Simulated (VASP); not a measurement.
Here is a VASP 6.6.1 calculation.

Contents of INCAR:

```
SYSTEM = MoSe2
ALGO     = Normal         ! electronic algorithm
EDIFF    = 1E-6           ! SCF threshold, eV
ENCUT    = 500            ! plane-wave cutoff, eV
GGA_COMPAT= .False.      
ISIF     = 2              ! what is computed and relaxed
ISMEAR   = 0              ! smearing method
LASPH    = .True.         ! aspherical terms in the spheres
LCHARG   = .False.        ! write CHGCAR
LREAL    = .False.        ! projectors in reciprocal space
LWAVE    = .False.        ! write WAVECAR
NBANDS   = 35             ! bands
NELM     = 120            ! most SCF steps
PREC     = Accurate       ! precision mode
SIGMA    = 0.01           ! smearing width, eV
```

File KPOINTS:

```
k-points
0
Gamma
  6 6 2
  0 0 0
```

File POSCAR:

```
MoSe2
1.0
    3.1834742685      0.0000000000      0.0000000000
   -1.5917371342      2.7569695888      0.0000000000
    0.0000000000      0.0000000000     12.8627156955
Mo Se
2 4
Direct
    0.3333333333      0.6666666667      0.2500000000
    0.6666666667      0.3333333333      0.7500000000
    0.3333333333      0.6666666667      0.6192463379
    0.6666666667      0.3333333333      0.1192463379
    0.3333333333      0.6666666667      0.8807536621
    0.6666666667      0.3333333333      0.3807536621
```

Potentials or basis: VASP PAW LDA potentials, release 64 (Mo_sv, Se).

Command:

```sh
$ cat potpaw_LDA.64/Mo_sv/POTCAR potpaw_LDA.64/Se/POTCAR > POTCAR
$ mpirun -np 1 vasp_std > vasp.out
```

Question: Predict the band gap on the k mesh.

Answer: 0.84 eV (least direct gap 1.68 eV).

Question: What does it give for the largest force?

Answer: 0.079 eV/Å.

Stress tensor (GPa, compression positive):
```
5.61 0.00 0.00
0.00 5.61 0.00
0.00 0.00 0.75
```

Caveat: the cell differs from its parent crystal (film at in-plane strain -0.02); the cell stands under pressure. A k mesh can miss the band edges.

The LDA single point behind this (6 atoms in its input) took 74 s of wall time on one MPI rank of Intel Xeon 8259CL. The host was shared with other jobs.
